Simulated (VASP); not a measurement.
# InP (P1) in VASP: single point with PBEsol

Aim: the single point of InP with PBEsol.

All numbers are computed with VASP 6.6.1; they aren't measurements. Logs are shortened: lines on timing, memory, paths and dates and some standing lists are left out, and cuts for length are marked.

## 1. The cell of the first run

The typed cell holds 16 atoms: a = 8.355 Å, b = 8.355 Å, c = 8.355 Å, α = 60.00°, β = 60.00°, γ = 60.00°.

## 2. Single point, PBEsol

Contents of INCAR:

```
PREC = Accurate ; ENCUT = 520
EDIFF = 1E-6 ; ISMEAR = -1
SIGMA = 0.026 ; LREAL = Auto
LASPH = True ; NELM = 100
ALGO = Normal ; ISIF = 2
LWAVE = False ; LCHARG = False
GGA = PS ; NBANDS = 86
```

Contents of KPOINTS:

```
regular mesh
0
Gamma
  2 2 2
```

Contents of POSCAR:

```
InP
1.0
    0.0000000000      5.9075751983      5.9075751983
    5.9075751983      0.0000000000      5.9075751983
    5.9075751983      5.9075751983      0.0000000000
In P
8 8
Direct
    0.0092500727     -0.0027402952     -0.0085479234
    0.0090769898     -0.0046213546      0.5041542257
    0.0013838165      0.4840283710      0.0150225764
    0.0021174508      0.5086335593      0.4971897778
    0.4934644761      0.0020550733      0.0015944782
    0.4930419677      0.0155971777      0.4867205924
    0.5043598939      0.5003612990      0.0037355428
    0.4877806720      0.4972083979      0.4980383493
    0.1241909710      0.1144582129      0.1329482019
    0.1225708477      0.1361787998      0.6205037392
    0.1251392450      0.6245510850      0.1259849388
    0.1175856382      0.6229015927      0.6403742437
    0.6311851944      0.1257702145      0.1135349069
    0.6289786207      0.1196187059      0.6240842268
    0.6291892824      0.6218922107      0.1286070807
    0.6193977016      0.6326938506      0.6217189586
```

Potentials or basis: VASP PAW PBE potentials, release 64 (In_d, P).

Launch:

```sh
> cat potpaw_PBE.64/In_d/POTCAR potpaw_PBE.64/P/POTCAR > POTCAR
> mpirun -np 1 vasp_std > vasp.out
```

OUTCAR:

```text
PREC = Accurate
   ENCUT = 520
   EDIFF = 1E-6
   ISMEAR = -1
   LREAL = Auto
   LASPH = True
   NELM = 100
   ISIF = 2
   GGA = PS

 ion  position               nearest neighbor table
   1  0.009  0.997  0.991-  10 2.53  11 2.54   9 2.55  13 2.58
   2  0.009  0.995  0.504-  10 2.53   9 2.53  12 2.54  14 2.59
   3  0.001  0.484  0.015-   9 2.52  15 2.54  12 2.56  11 2.56
   4  0.002  0.509  0.497-  11 2.53  10 2.54  12 2.55  16 2.61   8 4.01
   5  0.493  0.002  0.002-   9 2.52  13 2.55  14 2.58  15 2.59
   6  0.493  0.016  0.487-  10 2.53  13 2.55  14 2.58  16 2.61
   7  0.504  0.500  0.004-  15 2.53  13 2.56  11 2.59  16 2.61
   8  0.488  0.497  0.498-  15 2.53  12 2.53  14 2.58  16 2.67   4 4.01
   9  0.124  0.114  0.133-   5 2.52   3 2.52   2 2.53   1 2.55
  10  0.123  0.136  0.621-   6 2.53   2 2.53   1 2.53   4 2.54
  11  0.125  0.625  0.126-   4 2.53   1 2.54   3 2.56   7 2.59
  12  0.118  0.623  0.640-   8 2.53   2 2.54   4 2.55   3 2.56
  13  0.631  0.126  0.114-   6 2.55   5 2.55   7 2.56   1 2.58
  14  0.629  0.120  0.624-   5 2.58   6 2.58   8 2.58   2 2.59
  15  0.629  0.622  0.129-   8 2.53   7 2.53   3 2.54   5 2.59
  16  0.619  0.633  0.622-   7 2.61   4 2.61   6 2.61   8 2.67

  LATTYP: Found a face centered cubic cell.
 ALAT       =    11.8151503966

  Lattice vectors:

 A1 = (   0.0000000000,   5.9075751983,   5.9075751983)
 A2 = (   5.9075751983,   0.0000000000,   5.9075751983)
 A3 = (   5.9075751983,   5.9075751983,   0.0000000000)

Analysis of symmetry for initial positions (statically):
=====================================================================
 Subroutine PRICEL returns:
 Original cell was already a primitive cell.

 Routine SETGRP: Setting up the symmetry group for a
 face centered cubic supercell.

 Subroutine GETGRP returns: Found  1 space group operations
 (whereof  1 operations were pure point group operations)
 out of a pool of 48 trial point group operations.

The static configuration has the point symmetry C_1 .

Analysis of symmetry for dynamics (positions and initial velocities):
=====================================================================
 Subroutine PRICEL returns:
 Original cell was already a primitive cell.

 Routine SETGRP: Setting up the symmetry group for a
 face centered cubic supercell.

 Subroutine GETGRP returns: Found  1 space group operations
 (whereof  1 operations were pure point group operations)
 out of a pool of 48 trial point group operations.

[... 116 lines left out ...]
   NFREE  =      0    steps in history (QN), initial steepest desc. (CG)
   ISIF   =      2    stress and relaxation
   ISYM   =      2    0-nonsym 1-usesym 2-fastsym
   POTIM  = 0.5000    time-step for ionic-motion
   TEBEG  =    0.0;   TEEND  =   0.0 temperature during run
   PSTRESS=    0.0 pullay stress
   NELECT =     144.0000    total number of electrons
   NUPDOWN=      -1.0000    fix difference up-down
   EMIN   =  10.00;   EMAX   =-10.00  energy-range for DOS
   EFERMI =   0.00;   METHOD = LEGACY
   ISMEAR =    -1;   SIGMA  =   0.03  broadening in eV -4-tet -1-fermi 0-gaus
   EFERMI_NEDOS =   21; number of points for ismear=-14 and -15
   IALGO  =     38    algorithm
   IMIX   =      4    mixing-type and parameters
     AMIX     =   0.40;   BMIX     =  1.00
     AMIX_MAG =   1.60;   BMIX_MAG =  1.00
  volume/ion in A,a.u.               =      25.77       173.91
  Fermi-wavevector in a.u.,A,eV,Ry     =   1.152860  2.178589 18.083301  1.329085
  Thomas-Fermi vector in A             =   2.289508
   LORBIT       =      0    0 simple, 1 ext, 2 COOP (PROOUT), +10 PAW based schemes
   GGA     = PS    functional components
   LHFCALC =     F    Hartree Fock is set to
   AEXX    =    0.0000 exact exchange contribution
   IVDW    =     0    specifies the selected vdW correction
   LEPSILON=     F    determine dielectric tensor
   LRPA    =     F    only Hartree local field effects (RPA)
 non-spin polarized calculation
  energy-cutoff  :      520.00
  volume of cell :      412.34
 maximum number of plane-waves:     11094
 NGX is ok and might be reduce to    64
   NGX = 31   NGY = 31   NGZ = 31

 number of electron     144.0000009 magnetization

 Free energy of the ion-electron system (eV)
  ---------------------------------------------------
  ext. energy  EPLUGINS =         0.00000000
  ---------------------------------------------------
  free energy    TOTEN  =       -72.12191991 eV

  energy without entropy =      -72.12183518  energy(sigma->0) =      -72.12187754

 E-fermi :   5.1353     XC(G=0):  -9.3592

 val. band max:        4.9400068792   @ k =   0.0000   0.0000   0.0000
 cond. band min:       5.3219520340   @ k =   0.0000   0.0000   0.0000
 fundamental gap:      0.3819451548
 Fermi energy:         5.1352556702

 k-point     1 :       0.0000    0.0000    0.0000
  band No.  band energies     occupation
      1      -9.5472      2.00000
      2      -9.5063      2.00000
      3      -9.4937      2.00000
      4      -9.4533      2.00000
      5      -9.4215      2.00000
      6      -9.4024      2.00000
[... 685 lines left out ...]
     83       9.0871      0.00000
     84       9.1555      0.00000
 [bands above 84 left out]

------------------------ aborting loop because EDIFF is reached ----------------------------------------

  FORCE on cell =-STRESS in cart. coord.  units (eV):
  Direction    XX          YY          ZZ          XY          YZ          ZX
  --------------------------------------------------------------------------------------
  -------------------------------------------------------------------------------------
  Total       -1.9606000     -2.1594031     -2.0002016      0.2160319     -0.2411783     -0.2474335
  in kB       -7.6180149     -8.3904748     -7.7718889      0.8394034     -0.9371109     -0.9614158
  external PRESSURE =      -7.9267929 kB  Pullay stress =       0.0000000 kB

 VOLUME and BASIS-vectors are now :
 -----------------------------------------------------------------------------
  energy-cutoff  :      520.00
  volume of cell :      412.34
      direct lattice vectors                 reciprocal lattice vectors
     0.000000000  5.907575198  5.907575198    -0.084637094  0.084637094  0.084637094
     5.907575198  0.000000000  5.907575198     0.084637094 -0.084637094  0.084637094
     5.907575198  5.907575198  0.000000000     0.084637094  0.084637094 -0.084637094

 POSITION                                       TOTAL-FORCE (eV/Angst)
 -----------------------------------------------------------------------------------
     11.74846      5.91172      5.94603         0.162513     -0.073709     -0.264948
      8.85860      3.03195      5.93390         0.236204     -0.240123     -0.371091
      2.94818      0.09692      2.86761         0.175193     -0.097364      0.241747
      5.94198      2.94970      3.01730         0.452391     -0.430556     -0.371303
      0.02156      2.92460      2.92732        -0.399145      0.150609      0.235681
      2.96748      5.78802      3.00482        -0.333915      0.684904     -0.088114
[... 8 lines left out ...]
      4.43363      4.47674      7.39086         0.141419     -0.250111      0.029996
      7.41054      7.33199      7.39682        -0.119056     -0.079941     -0.110079
 -----------------------------------------------------------------------------------
    total drift:                                0.027331      0.002013      0.027724

  FREE ENERGIE OF THE ION-ELECTRON SYSTEM (eV)
  ---------------------------------------------------
  free  energy   TOTEN  =       -72.1219199076 eV

  energy  without entropy=      -72.1218351755  energy(sigma->0) =      -72.12187754
```

stdout:

```text
POSCAR found type information on POSCAR InP
 POSCAR found :  2 types and      16 ions
 scaLAPACK will be used
 -----------------------------------------------------------------------------
|                                                                             |
|                                                                             |
|     You enforced a specific xc type in the INCAR file but a different       |
|     I HOPE YOU KNOW WHAT YOU ARE DOING!                                     |
|                                                                             |
 -----------------------------------------------------------------------------

 LDA part: xc-table for (Slater+PW92), standard interpolation
 POSCAR, INCAR and KPOINTS ok, starting setup
 FFT: planning ... GRIDC
 FFT: planning ... GRID_SOFT
 FFT: planning ... GRID
 WAVECAR not read
 entering main loop
```

It took 6.7 min on 1 thread of Intel Xeon Platinum 8488C (Sapphire Rapids), shared host; peak memory 0.61 GiB.

Results:

```yaml
Free_energy: -72.1219 eV
Pressure: -0.8 GPa
Largest_force: 0.947 eV/Å
Band_gap_on_the_k_mesh: 0.38 eV
```

Forces on the atoms (eV/Å):
```
In   0.163 -0.074 -0.265
In   0.236 -0.240 -0.371
In   0.175 -0.097  0.242
In   0.452 -0.431 -0.371
In  -0.399  0.151  0.236
In  -0.334  0.685 -0.088
In  -0.335 -0.509  0.120
In   0.306  0.829  0.341
P   -0.069 -0.041 -0.004
P   -0.061  0.052  0.022
P   -0.213  0.155  0.139
P   -0.157 -0.047  0.022
P    0.128  0.046  0.041
P    0.085 -0.150  0.017
P    0.141 -0.250  0.030
P   -0.119 -0.080 -0.110
```

Stress tensor (GPa, compression positive):
```
-0.76  0.08 -0.10
 0.08 -0.84 -0.09
-0.10 -0.09 -0.78
```

Caveat: the k points lie up to 0.46 Å⁻¹ apart; the PAW data sets were made with another functional, which shifts forces and pressure a little; spin-orbit coupling is left out, which moves the levels of the heavy elements.
